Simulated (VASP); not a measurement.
A run of VASP 6.6.1 is set up as follows.

File INCAR:

```
  PREC = Accurate
  ENCUT = 600
  EDIFF = 1E-8
  ISMEAR = 0
  SIGMA = 0.01
  LREAL = False
  LASPH = True
  NELM = 60
  ALGO = Normal
  ISIF = 3
  LWAVE = False
  LCHARG = False
  GGA = PS
  IBRION = 6
  NFREE = 2
  POTIM = 0.015
  NSW = 1
```

KPOINTS

```
regular mesh
0
Gamma
  12 12 12
```

The input POSCAR:

```
BN
1.0
    0.0000000000      1.7908633283      1.7908633283
    1.7908633283      0.0000000000      1.7908633283
    1.7908633283      1.7908633283      0.0000000000
B N
1 1
Direct
    0.0000000000      0.0000000000      0.0000000000
    0.7500000000      0.7500000000      0.7500000000
```

Potentials or basis: VASP PAW PBE potentials, release 64 (B, N).

The run is started by

```sh
$ cat potpaw_PBE.64/B/POTCAR potpaw_PBE.64/N/POTCAR > POTCAR
$ mpirun -np 1 vasp_std > vasp.out
```

Estimate the elastic constants C11, C12, C44.

831, 210, 480 GPa.

What does it give for the Voigt bulk modulus?

417 GPa.

Predict the highest phonon frequency at Γ, LO-TO splitting left out.

1076 cm⁻¹.

Clamped-ion elastic tensor (GPa):
```
831 210 210   0   0   0
210 831 210   0   0   0
210 210 831   0   0   0
  0   0   0 487   0   0
  0   0   0   0 487   0
  0   0   0   0   0 487
```

Pressure term: the cell is under a pressure of 8.4 GPa, the mean of the first three numbers on OUTCAR's first "in kB" line. By convention, VASP's IBRION = 6 tables give the curvature of the energy in logarithmic strain, while the moduli and stability follow from the slopes of stress against strain. In a stressed cell the two differ by the pressure in the nine constants of the upper-left block (C11, C12, …, C33). So 8.4 GPa was added to those nine, and the others, such as C44, are unchanged. That makes C11 831 GPa in place of 822, and the Voigt bulk modulus 417 GPa in place of 409.

Caveat: the cell is under stress, which shifts elastic constants; the PAW data sets were made with another functional, which shifts forces and pressure a little.

Timing: the PBEsol elastic-constant run behind this (2 atoms in its input) took 3.2 min of wall time on one MPI rank of AMD EPYC 9R45 (Zen 5). The host was shared with other jobs, which can slow a run.
